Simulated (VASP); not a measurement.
# Si3Ge (P1) in VASP: a series of runs

The runs below take Si3Ge through single point, with r2SCAN.

Everything below comes from runs of VASP 6.6.1. Logs are shortened: lines on timing, memory, paths and dates and some standing lists are left out, and cuts for length are marked.

## 1. The cell of the first run

The typed cell holds 4 atoms: a = 6.667 Å, b = 6.667 Å, c = 6.667 Å, α = 33.58°, β = 33.58°, γ = 33.58°.

## 2. Single point, r2SCAN

Contents of POSCAR:

```
Si3Ge
1.0
    1.9257390000      1.1118260000      6.2857600000
   -1.9257390000      1.1118260000      6.2857600000
    0.0000000000     -2.2236520000      6.2857600000
Si Ge
3 1
Direct
    0.9724005195      0.0453169427     -0.0038527903
    0.4947087322      0.4916190092      0.4999868808
    0.3444740183      0.4021734262      0.3777084011
    0.8978736668      0.8378442443      0.9005236890
```

Contents of INCAR.step1:

```
ALGO = Normal
EDIFF = 1E-4
ENCUT = 520
GGA = PE
ISMEAR = -1
LASPH = True
LCHARG = False
LREAL = False
LWAVE = True
NBANDS = 21
NELM = 100
PREC = Accurate
SIGMA = 0.069
```

Contents of INCAR.step2:

```
ALGO = Normal
EDIFF = 1E-7
ENCUT = 520
ISIF = 2
ISMEAR = -1
ISTART = 1
LASPH = True
LCHARG = False
LMIXTAU = True
LREAL = False
LWAVE = False
METAGGA = R2SCAN
NBANDS = 21
NELM = 100
PREC = Accurate
SIGMA = 0.069
```

Contents of KPOINTS:

```
k-points
0
Gamma
  4 4 4
```

Potentials or basis: VASP PAW PBE potentials, release 64 (Si, Ge_d).

Launch:

```bash
cat potpaw_PBE.64/Si/POTCAR potpaw_PBE.64/Ge_d/POTCAR > POTCAR
cp INCAR.step1 INCAR
mpirun -np 1 vasp_std > vasp.out
cp INCAR.step2 INCAR
mpirun -np 1 vasp_std > vasp.out
```

OUTCAR:

```text
EDIFF = 1E-7
   ENCUT = 520
   ISIF = 2
   ISMEAR = -1
   ISTART = 1
   LASPH = True
   LREAL = False
   METAGGA = R2SCAN
   NELM = 100
   PREC = Accurate

 ion  position               nearest neighbor table
   1  0.972  0.045  0.996-   3 2.29   3 2.32   3 2.37   4 2.39
   2  0.495  0.492  0.500-   3 2.28   4 2.36   4 2.36   4 2.53
   3  0.344  0.402  0.378-   2 2.28   1 2.29   1 2.32   1 2.37
   4  0.898  0.838  0.901-   2 2.36   2 2.36   1 2.39   2 2.53

  LATTYP: Found a trigonal (rhomboedric) cell.
 ALAT       =     6.6674887722
 COS(alpha) =     0.8331599544

  Lattice vectors:

 A1 = (   1.9257390000,   1.1118260000,   6.2857600000)
 A2 = (  -1.9257390000,   1.1118260000,   6.2857600000)
 A3 = (   0.0000000000,  -2.2236520000,   6.2857600000)

Analysis of symmetry for initial positions (statically):
=====================================================================
 Subroutine PRICEL returns:
 Original cell was already a primitive cell.

 Routine SETGRP: Setting up the symmetry group for a
 trigonal (rhombohedral) supercell.

 Subroutine GETGRP returns: Found  1 space group operations
 (whereof  1 operations were pure point group operations)
 out of a pool of 12 trial point group operations.

The static configuration has the point symmetry C_1 .

Analysis of symmetry for dynamics (positions and initial velocities):
=====================================================================
 Subroutine PRICEL returns:
 Original cell was already a primitive cell.

 Routine SETGRP: Setting up the symmetry group for a
 trigonal (rhombohedral) supercell.

 Subroutine GETGRP returns: Found  1 space group operations
 (whereof  1 operations were pure point group operations)
 out of a pool of 12 trial point group operations.

The dynamic configuration has the point symmetry C_1 .

 Subroutine INISYM returns: Found  1 space group operations
 (whereof  1 operations are pure point group operations),
 and found     1 'primitive' translations

----------------------------------------------------------------------------------------

                                     Primitive cell

  volume of cell :      80.7501

  direct lattice vectors                    reciprocal lattice vectors
     1.925739000  1.111826000  6.285760000     0.259640585  0.149903552  0.053029917
    -1.925739000  1.111826000  6.285760000    -0.259640585  0.149903552  0.053029917
     0.000000000 -2.223652000  6.285760000     0.000000000 -0.299807104  0.053029917

  length of vectors
     6.667488772  6.667488772  6.667488807     0.304460967  0.304460967  0.304460953

  position of ions in fractional coordinates (direct lattice)
     0.972400519  0.045316943  0.996147210
     0.494708732  0.491619009  0.499986881
     0.344474018  0.402173426  0.377708401
     0.897873667  0.837844244  0.900523689

  ion indices of the primitive-cell ions
   primitive index   ion index
                 1           1
                 2           2
                 3           3
                 4           4

----------------------------------------------------------------------------------------

 KPOINTS: k-points

Automatic generation of k-mesh.
 Grid dimensions read from file:
 generate k-points for:    4    4    4

 Generating k-lattice:

  Cartesian coordinates                     Fractional coordinates (reciprocal lattice)
     0.064910146  0.037475888  0.013257479     0.250000000  0.000000000  0.000000000
    -0.064910146  0.037475888  0.013257479     0.000000000  0.250000000  0.000000000
     0.000000000 -0.074951776  0.013257479     0.000000000  0.000000000  0.250000000

  Length of vectors
     0.076115242  0.076115242  0.076115238

  Shift w.r.t. Gamma in fractional coordinates (k-lattice)
     0.000000000  0.000000000  0.000000000

 Subroutine IBZKPT returns following result:
 ===========================================

 Found     36 irreducible k-points:

 Following reciprocal coordinates:
            Coordinates               Weight
  0.000000  0.000000  0.000000      1.000000
  0.250000 -0.000000 -0.000000      2.000000
 -0.000000  0.250000 -0.000000      2.000000
 -0.000000 -0.000000  0.250000      2.000000
  0.500000 -0.000000 -0.000000      1.000000
 -0.000000  0.500000 -0.000000      1.000000
[... 16 lines left out ...]
  0.250000  0.250000  0.250000      2.000000
  0.500000  0.250000  0.250000      2.000000
 [... further k-points ...]
   k-points           NKPTS =     36   k-points in BZ     NKDIM =     36   number of bands    NBANDS=     21
   number of dos      NEDOS =    301   number of ions     NIONS =      4
   total plane-waves  NPLWV = 125000
   dimension x,y,z NGX =    50 NGY =   50 NGZ =   50
   dimension x,y,z NGXF=   100 NGYF=  100 NGZF=  100
   ions per type =               3   1
   NGX,Y,Z   is equivalent  to a cutoff of  12.47, 12.47, 12.47 a.u.
   NGXF,Y,Z  is equivalent  to a cutoff of  24.93, 24.93, 24.93 a.u.
 SYSTEM =  unknown system
   PREC   = accura    normal or accurate (medium, high low for compatibility)
   ISTART =      1    job   : 0-new  1-cont  2-samecut
   ICHARG =      0    charge: 1-file 2-atom 10-const
   ISPIN  =      1    spin polarized calculation?
   LNONCOLLINEAR =      F non collinear calculations
   LSORBIT =      F    spin-orbit coupling
   LASPH  =      T    aspherical Exc in radial PAW
   ENCUT  =  520.0 eV  38.22 Ry    6.18 a.u.  12.40 12.40 12.40*2*pi/ulx,y,z
   NELM   =    100;   NELMIN=  2; NELMDL=  0     # of ELM steps
   EDIFF  = 0.1E-06   stopping-criterion for ELM
   LREAL  =      F    real-space projection
   EDIFFG = 0.1E-05   stopping-criterion for IOM
   NSW    =      0    number of steps for IOM
   IBRION =     -1    ionic relax: 0-MD 1-quasi-New 2-CG
   NFREE  =      0    steps in history (QN), initial steepest desc. (CG)
   ISIF   =      2    stress and relaxation
   ISYM   =      2    0-nonsym 1-usesym 2-fastsym
   POTIM  = 0.5000    time-step for ionic-motion
   TEBEG  =    0.0;   TEEND  =   0.0 temperature during run
   PSTRESS=    0.0 pullay stress
   NELECT =      26.0000    total number of electrons
   NUPDOWN=      -1.0000    fix difference up-down
   EMIN   =  10.00;   EMAX   =-10.00  energy-range for DOS
   EFERMI =   0.00;   METHOD = LEGACY
   ISMEAR =    -1;   SIGMA  =   0.07  broadening in eV -4-tet -1-fermi 0-gaus
   EFERMI_NEDOS =   21; number of points for ismear=-14 and -15
   IALGO  =     38    algorithm
   IMIX   =      4    mixing-type and parameters
     AMIX     =   0.40;   BMIX     =  1.00
     AMIX_MAG =   1.60;   BMIX_MAG =  1.00
  volume/ion in A,a.u.               =      20.19       136.23
  Fermi-wavevector in a.u.,A,eV,Ry     =   1.122065  2.120396 17.130154  1.259031
  Thomas-Fermi vector in A             =   2.258723
   LORBIT       =      0    0 simple, 1 ext, 2 COOP (PROOUT), +10 PAW based schemes
   METAGGA = R2SCAN    functional components
   LHFCALC =     F    Hartree Fock is set to
   AEXX    =    0.0000 exact exchange contribution
   IVDW    =     0    specifies the selected vdW correction
   LEPSILON=     F    determine dielectric tensor
   LRPA    =     F    only Hartree local field effects (RPA)
 non-spin polarized calculation
  energy-cutoff  :      520.00
  volume of cell :       80.75
 maximum number of plane-waves:      2187
 NGX is ok and might be reduce to    50
   NGX = 25   NGY = 25   NGZ = 25

 number of electron      26.0000005 magnetization

 Free energy of the ion-electron system (eV)
  ---------------------------------------------------
  ext. energy  EPLUGINS =         0.00000000
  ---------------------------------------------------
  free energy    TOTEN  =       -39.74814252 eV

  energy without entropy =      -39.74256291  energy(sigma->0) =      -39.74535271

 E-fermi :   6.2834     XC(G=0): -10.2271

 val. band max:        6.0732159571   @ k =   0.2500   0.2500   0.2500
 cond. band min:       6.2895002226   @ k =  -0.0000   0.5000   0.5000
 fundamental gap:      0.2162842654
 Fermi energy:         6.2834200667

 k-point     1 :       0.0000    0.0000    0.0000
  band No.  band energies     occupation
      1     -19.0280      2.00000
      2     -19.0202      2.00000
      3     -19.0166      2.00000
      4     -18.9901      2.00000
      5     -18.9896      2.00000
      6      -7.1796      2.00000
[... 13 lines left out ...]
     20       9.8391      0.00000
     21      13.7019      0.00000

 k-point     2 :       0.2500   -0.0000   -0.0000
  band No.  band energies     occupation
      1     -19.0273      2.00000
      2     -19.0176      2.00000
      3     -19.0163      2.00000
      4     -18.9908      2.00000
      5     -18.9872      2.00000
      6      -6.4006      2.00000
[... 13 lines left out ...]
     20      11.7224      0.00000
     21      12.9942      0.00000

 k-point     3 :      -0.0000    0.2500   -0.0000
  band No.  band energies     occupation
      1     -19.0255      2.00000
      2     -19.0218      2.00000
      3     -19.0137      2.00000
      4     -18.9913      2.00000
      5     -18.9876      2.00000
      6      -6.4146      2.00000
[... 13 lines left out ...]
     20      11.8286      0.00000
     21      12.9718      0.00000

 k-point     4 :      -0.0000   -0.0000    0.2500
  band No.  band energies     occupation
      1     -19.0266      2.00000
      2     -19.0188      2.00000
      3     -19.0157      2.00000
      4     -18.9910      2.00000
      5     -18.9871      2.00000
      6      -6.3985      2.00000
[... 13 lines left out ...]
     20      11.6731      0.00000
     21      12.9849      0.00000

 k-point     5 :       0.5000   -0.0000   -0.0000
  band No.  band energies     occupation
      1     -19.0281      2.00000
      2     -19.0158      2.00000
      3     -19.0148      2.00000
      4     -18.9916      2.00000
      5     -18.9836      2.00000
      6      -4.4819      2.00000
[... 13 lines left out ...]
     20      11.9463      0.00000
     21      12.5385      0.00000
[... 382 lines left out ...]
     20      16.2516      0.00000
     21      16.3888      0.00000

 k-point    22 :      -0.0000    0.5000    0.5000
  band No.  band energies     occupation
      1     -19.0281      2.00000
      2     -19.0158      2.00000
      3     -19.0148      2.00000
      4     -18.9916      2.00000
      5     -18.9836      2.00000
      6      -4.7079      2.00000
[... 13 lines left out ...]
     20      16.3129      0.00000
     21      16.5448      0.00000

 k-point    23 :       0.2500    0.2500    0.2500
  band No.  band energies     occupation
      1     -19.0280      2.00000
      2     -19.0202      2.00000
      3     -19.0166      2.00000
      4     -18.9901      2.00000
      5     -18.9896      2.00000
      6      -6.9637      2.00000
[... 13 lines left out ...]
     20      10.5416      0.00000
     21      13.5919      0.00000

 k-point    24 :       0.5000    0.2500    0.2500
  band No.  band energies     occupation
      1     -19.0273      2.00000
      2     -19.0176      2.00000
      3     -19.0163      2.00000
      4     -18.9908      2.00000
      5     -18.9872      2.00000
      6      -6.0469      2.00000
[... 13 lines left out ...]
     20      11.9229      0.00000
     21      12.5634      0.00000

 [... further k-points ...]
[... 5 lines left out ...]
  --------------------------------------------------------------------------------------
  -------------------------------------------------------------------------------------
  Total        0.5715089      2.0650397      1.4079560      0.9649903      0.4648897     -0.6366353
  in kB       11.3394049     40.9728040     27.9354944     19.1465378      9.2239554    -12.6315892
  external PRESSURE =      26.7492345 kB  Pullay stress =       0.0000000 kB

 VOLUME and BASIS-vectors are now :
 -----------------------------------------------------------------------------
  energy-cutoff  :      520.00
  volume of cell :       80.75
      direct lattice vectors                 reciprocal lattice vectors
     1.925739000  1.111826000  6.285760000     0.259640585  0.149903552  0.053029917
    -1.925739000  1.111826000  6.285760000    -0.259640585  0.149903552  0.053029917
     0.000000000 -2.223652000  6.285760000     0.000000000 -0.299807104  0.053029917

 POSITION                                       TOTAL-FORCE (eV/Angst)
 -----------------------------------------------------------------------------------
      1.78532     -1.08356     12.65867         0.493712     -0.600636     -0.545167
      0.00595     -0.01517      9.34262         0.915134     -0.483921      1.296644
     -0.11111     -0.00975      7.06743        -0.339432      0.558474     -0.009318
      0.11560     -0.07263     16.57078        -1.069414      0.526082     -0.742159
 -----------------------------------------------------------------------------------
    total drift:                                0.000073     -0.000420     -0.001851

  FREE ENERGIE OF THE ION-ELECTRON SYSTEM (eV)
  ---------------------------------------------------
  free  energy   TOTEN  =       -39.7481425248 eV

  energy  without entropy=      -39.7425629051  energy(sigma->0) =      -39.74535271
```

Wall time 6.8 min (1 thread of Intel Xeon 6975P-C (Granite Rapids), shared host); peak memory 0.38 GiB.

What came out:

- Free energy: -39.7481 eV
- Pressure: 2.7 GPa
- Largest force: 1.659 eV/Å
- Band gap on the k mesh: zero (band 13 reaches 6.42 eV, above the bottom of band 14 at 6.29 eV)

Forces in eV/Å, atoms in the order of the input:
```
Si   0.494 -0.601 -0.545
Si   0.915 -0.484  1.297
Si  -0.339  0.558 -0.009
Ge  -1.069  0.526 -0.742
```

Caveat: the k points lie up to 0.48 Å⁻¹ apart; the PAW data sets were made with another functional, which shifts forces and pressure a little.

## 3. Single point, r2SCAN

This run uses another cell than the first one, of 20.50 Å³/atom, 1.016 times its volume.

Contents of POSCAR:

```
Si3Ge
1.0
    1.9357270000      1.1175930000      6.3183630000
   -1.9357270000      1.1175930000      6.3183630000
    0.0000000000     -2.2351850000      6.3183630000
Si Ge
3 1
Direct
    0.9797743041      0.0238027234      0.0086622186
    0.4858358247      0.4994188352      0.4984780728
    0.3683493199      0.3958351172      0.3612838211
    0.8942473152      0.8416593211      0.8949192596
```

Contents of INCAR.step1:

```
ALGO = Normal
EDIFF = 1E-4
ENCUT = 520
GGA = PE
ISMEAR = -1
LASPH = T
LCHARG = F
LREAL = F
LWAVE = T
NBANDS = 21
NELM = 100
PREC = Accurate
SIGMA = 0.069
```

Contents of INCAR.step2:

```
ALGO = Normal
EDIFF = 1E-6
ENCUT = 520
ISIF = 2
ISMEAR = -1
ISTART = 1
LASPH = T
LCHARG = F
LMIXTAU = T
LREAL = F
LWAVE = F
METAGGA = R2SCAN
NBANDS = 21
NELM = 100
PREC = Accurate
SIGMA = 0.069
```

KPOINTS is that of step 2.

Potentials or basis: VASP PAW PBE potentials, release 64 (Si, Ge_d).

Launch:

```bash
cat potpaw_PBE.64/Si/POTCAR potpaw_PBE.64/Ge_d/POTCAR > POTCAR
cp INCAR.step1 INCAR
mpirun -np 1 vasp_std > vasp.out
cp INCAR.step2 INCAR
mpirun -np 1 vasp_std > vasp.out
```

It took 6.6 min on 1 thread of Intel Xeon 6975P-C (Granite Rapids), shared host; peak memory 0.39 GiB.

It converged, with:

```yaml
Free_energy: -39.7452 eV
Pressure: 1.5 GPa
Largest_force: 1.855 eV/Å
Band_gap_on_the_k_mesh: zero (band 13 reaches 6.26 eV, above the bottom of band 14 at 6.11 eV)
```

Forces in eV/Å, atoms in the order of the input:
```
Si   0.590  0.789 -0.588
Si   1.174 -0.287  1.406
Si  -0.497 -0.831 -0.362
Ge  -1.267  0.329 -0.456
```

Stress tensor (GPa, compression positive):
```
 1.77  2.13 -1.53
 2.13  0.71 -0.47
-1.53 -0.47  2.00
```

Levels at points of the mesh, in eV from the Fermi level:
| k point | band 9 | band 10 | band 11 | band 12 | band 13 | band 14 | band 15 | band 16 | band 17 | band 18 |
| --- | --- | --- | --- | --- | --- | --- | --- | --- | --- | --- |
| (0.00, 0.00, 0.00) | -2.27 | -1.86 | -0.90 | -0.57 | 0.11 | 0.92 | 1.78 | 2.07 | 2.50 | 2.53 |
| (0.50, 0.00, 0.00) | -7.40 | -4.43 | -4.39 | -3.21 | -2.41 | 0.89 | 1.78 | 3.92 | 4.17 | 5.37 |
| (0.00, 0.50, 0.00) | -6.81 | -4.66 | -4.24 | -3.29 | -2.74 | 0.75 | 1.42 | 4.06 | 4.41 | 5.06 |
| (0.00, 0.00, 0.50) | -7.16 | -4.53 | -4.34 | -3.40 | -2.43 | 0.65 | 1.67 | 4.08 | 4.31 | 5.23 |
| (0.50, 0.50, 0.00) | -7.86 | -3.77 | -3.68 | -2.14 | -1.56 | 0.10 | 0.28 | 1.13 | 2.74 | 3.53 |
| (0.50, 0.00, 0.50) | -7.62 | -3.77 | -3.59 | -2.10 | -1.79 | 0.21 | 0.32 | 0.97 | 2.83 | 3.23 |
| (0.00, 0.50, 0.50) | -8.14 | -3.80 | -3.63 | -2.02 | -1.56 | -0.03 | 0.45 | 1.19 | 2.93 | 3.58 |
| (0.50, 0.50, 0.50) | -4.65 | -2.07 | -1.61 | -1.33 | -0.51 | 1.23 | 1.84 | 2.60 | 3.03 | 3.24 |

Caveat: the k points lie up to 0.48 Å⁻¹ apart; the PAW data sets were made with another functional, which shifts forces and pressure a little.
